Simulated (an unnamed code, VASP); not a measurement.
One calculation of Co2O, two programs

```xyz
6
Lattice="4.8721 0.0000 0.0000 0.0000 4.8721 0.0000 0.0000 0.0000 2.6716" Properties=species:S:1:pos:R:3 pbc="T T T"
Co    1.3339    1.3339    0.0000
Co    1.1021    3.7699    1.3358
Co    3.5382    3.5382    0.0000
Co    3.7699    1.1021    1.3358
O     0.0000    0.0000    0.0000
O     2.4360    2.4360    1.3358
```

Alike in both runs: functional PBE; k mesh 4 × 4 × 6; occupations gaussian, width 0.1 eV; collinear spin.

The unnamed code relaxed the structure, and its values are those at the end. VASP's run is a single point on that final structure, the one shown.

```csv
,VASP,unnamed code
version,VASP 6.6.1,unnamed code
potentials or method,"VASP PAW PBE potentials, release 64 (Co, O)","scalar-relativistic, plane waves, PAW"
plane-wave cutoff (eV),520,420
valence electrons in the cell,48,80
```

|  | VASP | unnamed code | unnamed code less VASP |
| --- | --- | --- | --- |
| gap on the k mesh at the Fermi level (eV) | none | none | - |
| pressure (GPa) | -0.1 | 0.0 | +0.09 |
| rms of the force components (eV/Å) | 0.006 | 0.000 | -0.0058 |
| net moment per atom (μB) | 1.35 | 1.35 | +0.003 |
| size of the moment on the site where the two differ most (μB) | 1.95 | 1.86 | -0.090 |

Site moments also hang on the region over which each program counts them. A gap of «none» marks a metal or a gap that the smearing closes. VASP's potentials hold 48 valence electrons a cell and the unnamed code's 80, so a difference there can come from the potentials and not from the codes.

The k mesh is coarse, so the values compare programs but aren't converged.

How long it took:

|  | unnamed code | VASP |
| --- | --- | --- |
| wall time | 76 s | not given |
| run on | 1 thread | 1 core |
| processor | Intel Xeon 6975P-C (Granite Rapids) | Intel Xeon 6975P-C (Granite Rapids) |
| launch command | `dft run input.yaml --threads 1 --pin off --max-ram 2560MiB --backend cpu --events-out ev --progress --plain --runs-dir out` | `mpirun -np 1 vasp_std > vasp.out` |

Each run was timed once on a shared host, so it is rough. The unnamed code's time covers its whole relaxation, of 13 steps. The unnamed code was a development build.
